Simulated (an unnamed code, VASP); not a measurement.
# LaCuTe2 in VASP and in the unnamed code

Contents of POSCAR:

```
LaCuTe2
1.0
    2.1931148760      1.2920361878      6.7495388576
   -2.1931148760      1.2920361878      6.7495388576
    0.0000000000     -2.5840723756      6.7495388576
Cu La Te
1 1 2
Direct
    1.0000000000      0.0000000000      0.0000000000
    0.5000000000      0.5000000000      0.5000000000
    0.2648103425      0.2648103425      0.2545037776
    0.7351896575      0.7351896575      0.7454962224
```

INCAR.step1

```
SYSTEM = LaCuTe2
ALGO     = Normal         ! electronic algorithm
EDIFF    = 1E-4           ! SCF threshold, eV
ENCUT    = 520            ! plane-wave cutoff, eV
GGA      = PE             ! functional
ISMEAR   = 0              ! smearing method
LASPH    = .True.         ! aspherical terms in the spheres
LCHARG   = .False.        ! write CHGCAR
LREAL    = .False.        ! projectors in reciprocal space
LWAVE    = .True.         ! write WAVECAR
NBANDS   = 25             ! bands
NELM     = 60             ! most SCF steps
PREC     = Accurate       ! precision mode
SIGMA    = 0.01           ! smearing width, eV
```

Contents of INCAR.step2:

```
SYSTEM = LaCuTe2
ALGO     = Normal         ! electronic algorithm
EDIFF    = 1E-7           ! SCF threshold, eV
ENCUT    = 520            ! plane-wave cutoff, eV
ISIF     = 2              ! what is computed and relaxed
ISMEAR   = 0              ! smearing method
ISTART   = 1            
LASPH    = .True.         ! aspherical terms in the spheres
LCHARG   = .False.        ! write CHGCAR
LMIXTAU  = .True.       
LREAL    = .False.        ! projectors in reciprocal space
LWAVE    = .False.        ! write WAVECAR
METAGGA  = R2SCAN         ! meta-GGA
NBANDS   = 25             ! bands
NELM     = 60             ! most SCF steps
PREC     = Accurate       ! precision mode
SIGMA    = 0.01           ! smearing width, eV
```

File KPOINTS:

```
k-points
0
Gamma
  6 6 6
  0 0 0
```

Input for the unnamed code:

```yaml
crystal:
  lattice:
    - [2.193114876, 1.2920361878, 6.7495388576]
    - [-2.193114876, 1.2920361878, 6.7495388576]
    - [0.0, -2.5840723756, 6.7495388576]
  atoms:
    - { symbol: Cu, position: [1.0, 0.0, 0.0] }
    - { symbol: La, position: [0.5, 0.5, 0.5] }
    - { symbol: Te, position: [0.2648103425, 0.2648103425, 0.2545037776] }
    - { symbol: Te, position: [0.7351896575, 0.7351896575, 0.7454962224] }
kpoints:
  mp_grid: { grid: [6, 6, 6] }
  band_path:
    path:
      - [0.0, 0.0, 0.0]
      - [0.5, 0.5, 0.5]
      - [0.8089040969, 0.1910959031, 0.5]
      - [0.5, -0.1910959031, 0.1910959031]
      - [0.5, 0.0, 0.0]
      - [0.3455479515, -0.3455479515, 0.0]
      - [0.6544520485, 0.0, 0.3455479515]
      - [0.5, 0.0, 0.5]
      - [0.5772260242, 0.0, 0.4227739758]
      - [0.268229, 0.486979, -0.291667]
      - [0.5, 0.5, 0.0]
    npoints: 1
hamiltonian:
  xc: r2scan
scf:
  occupations: { method: fixed }
  n_extra_bands: 5
output:
  forces: true
  stress: true
  eigenvalues: true
```

Change from the starting cell: uniaxial_x strain -2.0%.

Alike in both runs: task single point; functional r2SCAN; k mesh 6 × 6 × 6; no spin polarisation.

|  | VASP | unnamed code |
| --- | --- | --- |
| version | VASP 6.6.1 | unnamed code |
| potentials or method | VASP PAW PBE potentials, release 64 (Cu, La, Te) | plane waves, PAW |
| plane-wave cutoff (eV) | 520 | 500 |
| occupations | gaussian, width 0.01 eV | fixed |
| valence electrons in the cell | 34 | 62 |

```tsv
	VASP	unnamed code	unnamed code less VASP
gap on the k mesh at the Fermi level (eV)	0.86	0.86	+0.001
pressure (GPa)	1.0	1.1	+0.04
traceless stress, the component that is largest in VASP (GPa)	0.33	0.34	+0.003
rms of the force components (eV/Å)	0.005	0.000	-0.0045
```

VASP's potentials were made for PBE, not for r2SCAN. Atom by atom the forces differ by 0.005 eV/Å (rms over components). VASP's potentials hold 34 valence electrons a cell and the unnamed code's 62, so a difference there can come from the potentials and not from the codes.

Spin-orbit coupling is off throughout.

Time and hardware:

- unnamed code: 15 s of wall time on 4 threads of an Arm Neoverse V1, started by `dft run input.yaml --threads 4 --pin off --max-ram 4608MiB --backend cpu --events-out ev --progress --plain --runs-dir out`.

Each time is that of a single run on a host shared with other jobs, which can slow it. A time includes anything else that the run computed. The unnamed code was a development build.
